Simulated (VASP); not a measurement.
Crystal: GaH3.

```
Ga H
1.0
     3.27021    0.00000    0.00000
     0.00000    3.27021    0.00000
     0.00000    0.00000    3.27021
Ga H
1 3
Direct
  0.00000 0.00000 0.00000
  0.00000 0.50000 0.50000
  0.50000 0.00000 0.50000
  0.50000 0.50000 0.00000
```

```yaml
Program: VASP 6.6.1
Task: relaxation of cell and atoms
Functional: PBE
Potentials_or_basis: VASP PAW PBE potentials, release 64 (Ga_d, H)
Cutoff: 600 eV
k_mesh: 6 × 6 × 6
Occupations: gaussian, width 0.1 eV
Spin: no spin polarisation
```

At the start: pressure -11.7 GPa; volume 8.74 Å³/atom.

Where does the relaxation end?

Over 4 steps the energy falls by 79.2 meV/atom and the volume is 6.89 Å³/atom (-21.2 %); space group Pm-3m (No. 221, to 0.1 Å) before and after.

Step by step:
```tsv
step	energy change (eV)	largest force (eV/Å)	pressure (GPa)	volume (Å³)
1	0.0000	0.0000	-11.68	34.97
2	-0.1982	0.0000	-8.21	31.84
3	-0.3032	0.0000	-2.87	28.86
4	-0.3166	0.0000	-0.01	27.55
```

Final structure:
```xyz
4
Lattice="3.0202 0.0000 0.0000 0.0000 3.0202 0.0000 0.0000 0.0000 3.0202" Properties=species:S:1:pos:R:3 pbc="T T T"
Ga    0.0000    0.0000    0.0000
H     0.0000    1.5101    1.5101
H     1.5101    0.0000    1.5101
H     1.5101    1.5101    0.0000
```

Caveat: the volume moved by over 15 % at a fixed basis, so the end points are rough.

Timing: the PBE cell relaxation behind this (4 atoms in its input) took 37 s on one MPI rank of AMD EPYC 7R43 (Zen 3). Command: `mpirun -np 1 vasp_std > vasp.out`. The host was shared with other jobs.
